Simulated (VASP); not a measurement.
# Al14CN16 (a cell with a defect): single point with PBE

Al14CN16 (a cell with a defect):

```
C N Al
1.0
     6.25951    0.00000    0.00000
    -3.12976    5.42090    0.00000
     0.00000    0.00000   10.03481
C N Al
1 16 14
Direct
  0.38238 0.11994 0.26850
  0.36051 0.14248 0.39792
  0.13355 0.36729 0.18402
  0.32359 0.17700 0.93903
  0.16219 0.33968 0.69782
  0.37686 0.71257 0.43933
  0.21342 0.88966 0.19964
  0.33208 0.67949 0.93882
  0.16888 0.84190 0.68612
  0.78665 0.12403 0.43861
  0.61137 0.28938 0.19933
  0.82113 0.16883 0.93916
  0.66026 0.33315 0.68614
  0.84361 0.65946 0.43866
  0.67359 0.82733 0.18653
  0.83539 0.66544 0.94889
  0.67189 0.83047 0.69800
  0.32714 0.17464 0.74783
  0.15667 0.34457 0.00152
  0.34558 0.66704 0.25396
  0.17393 0.83326 0.49724
  0.33256 0.67198 0.74703
  0.17662 0.85055 0.00379
  0.83309 0.15569 0.25354
  0.66925 0.32897 0.49722
  0.82995 0.16949 0.74736
  0.65014 0.32462 0.00373
  0.83530 0.66686 0.25269
  0.68201 0.82048 0.51175
  0.83672 0.66529 0.75524
  0.66584 0.83518 0.99805
```

```json
{
 "Program": "VASP 6.6.1",
 "Task": "single point",
 "Functional": "PBE",
 "Potentials or basis": "VASP PAW PBE potentials, release 64 (C, N, Al)",
 "Cutoff": "520 eV",
 "k mesh": "2 × 2 × 2, shifted",
 "Occupations": "fermi-dirac, width 0.01 eV",
 "Spin": "no spin polarisation",
 "Dipole correction": "no",
 "Further INCAR settings": "LREAL = Auto; ALGO = Normal; EDIFF = 1e-06; NBANDS = 84"
}
```

```json
{
  "Pressure": "-1.8 GPa",
  "Largest force": "0.551 eV/Å",
  "Band gap on the k mesh": "0.22 eV"
}
```

Forces in eV/Å, atoms in the order of the input:
```
C    0.188 -0.134 -0.361
N    0.134 -0.120  0.043
N   -0.469  0.261  0.127
N    0.127 -0.061  0.066
N   -0.189  0.108  0.350
N   -0.142 -0.082 -0.061
N   -0.206 -0.019  0.224
N    0.189 -0.036  0.120
N   -0.122  0.062  0.035
N    0.053  0.190 -0.040
N   -0.020  0.154  0.231
N    0.148 -0.118  0.096
N   -0.134  0.079  0.035
N    0.079 -0.068  0.125
N    0.122 -0.056  0.170
N    0.246 -0.117  0.161
N   -0.086  0.042 -0.078
Al  -0.001  0.006 -0.010
Al  -0.162  0.071 -0.237
Al  -0.007 -0.084 -0.247
Al  -0.120  0.072  0.000
Al   0.093 -0.207  0.005
Al  -0.083  0.042 -0.097
Al   0.095  0.054 -0.277
Al  -0.137  0.081  0.019
Al   0.226  0.018  0.001
Al  -0.071  0.046 -0.102
Al   0.157 -0.086 -0.189
Al   0.145 -0.113  0.175
Al   0.119 -0.069 -0.106
Al  -0.170  0.086 -0.179
```

Stress tensor (GPa, compression positive):
```
 0.17 -3.10  0.40
-3.10 -3.42 -0.20
 0.40 -0.20 -2.08
```

Levels at points of the mesh, in eV from the valence-band top:
| k point | band 60 | band 61 | band 62 | band 63 | band 64 | band 65 | band 66 | band 67 |
| --- | --- | --- | --- | --- | --- | --- | --- | --- |
| (0.25, 0.25, 0.25) | -1.02 | -0.79 | -0.47 | 0.00 | 0.22 | 3.60 | 4.59 | 5.08 |

Wall time 17 min on 1 thread of Intel(R) Xeon(R) Platinum 8488C (Sapphire Rapids) (shared host), peak memory 0.54 GiB.

Caveat: the k points lie up to 0.58 Å⁻¹ apart.
